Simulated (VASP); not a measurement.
The system is Zr4Si3.

```
CELL_PARAMETERS angstrom
-3.26165 3.26165 3.26165
3.26165 -3.26165 3.26165
3.26165 3.26165 -3.26165
ATOMIC_POSITIONS crystal
Zr 0.54133 0.54133 0.54133
Zr 0.00000 0.00000 0.45867
Zr 0.00000 0.45867 0.00000
Zr 0.45867 0.00000 0.00000
Si 0.00000 0.50000 0.50000
Si 0.50000 0.00000 0.50000
Si 0.50000 0.50000 0.00000
```

The cell was generated, and may not be a known phase.

| Item | Value |
| --- | --- |
| Program | VASP 6.6.1 |
| Task | relaxation of cell and atoms |
| Functional | PBE |
| Potentials or basis | VASP PAW PBE potentials, release 64 (Zr_sv, Si) |
| Cutoff | 600 eV |
| k mesh | 4 × 4 × 4 |
| Occupations | gaussian, width 0.2 eV |
| Spin | no spin polarisation |

At the start: pressure -1.5 GPa; volume 19.83 Å³/atom.

How do energy, volume and symmetry change on relaxing?

Over 12 steps the energy falls by 93.4 meV/atom and the volume is 19.25 Å³/atom (-2.9 %); space group I-43m (No. 217, to 0.1 Å) before and after.

The path:
```tsv
step	energy change (eV)	largest force (eV/Å)	pressure (GPa)	volume (Å³)
1	0.0000	0.5135	-1.48	138.79
2	-0.0563	0.6134	1.50	135.14
3	-0.0620	0.6539	3.00	133.48
4	-0.0884	0.6691	3.15	133.23
5	-0.1687	0.6833	3.62	132.48
6	-0.3225	0.6654	4.59	131.00
7	-0.4938	0.2262	7.00	128.06
8	-0.5906	0.0662	4.46	130.28
9	-0.6400	0.1542	1.09	133.70
10	-0.6401	0.1459	1.22	133.56
11	-0.6456	0.1127	0.93	133.85
12	-0.6535	0.0157	0.08	134.73
```

Final structure:
```cif
data_structure
_symmetry_space_group_name_H-M 'P 1'
_symmetry_Int_Tables_number 1
_cell_length_a 5.5937
_cell_length_b 5.5937
_cell_length_c 5.5937
_cell_angle_alpha 109.471
_cell_angle_beta 109.471
_cell_angle_gamma 109.471
_cell_volume 134.73
loop_
_atom_site_label
_atom_site_type_symbol
_atom_site_fract_x
_atom_site_fract_y
_atom_site_fract_z
_atom_site_occupancy
Zr1 Zr 0.60307 0.60307 0.60307 1
Zr2 Zr 0.00000 0.00000 0.39693 1
Zr3 Zr 0.00000 0.39693 0.00000 1
Zr4 Zr 0.39693 0.00000 0.00000 1
Si1 Si 0.00000 0.50000 0.50000 1
Si2 Si 0.50000 0.00000 0.50000 1
Si3 Si 0.50000 0.50000 0.00000 1
```

Time and hardware: the PBE cell relaxation behind this (7 atoms in its input) took 3.9 min (wall time) on one MPI rank of Intel Xeon 6975P-C (Granite Rapids). Launch command: `mpirun -np 1 vasp_std > vasp.out`. The host was shared with other jobs.
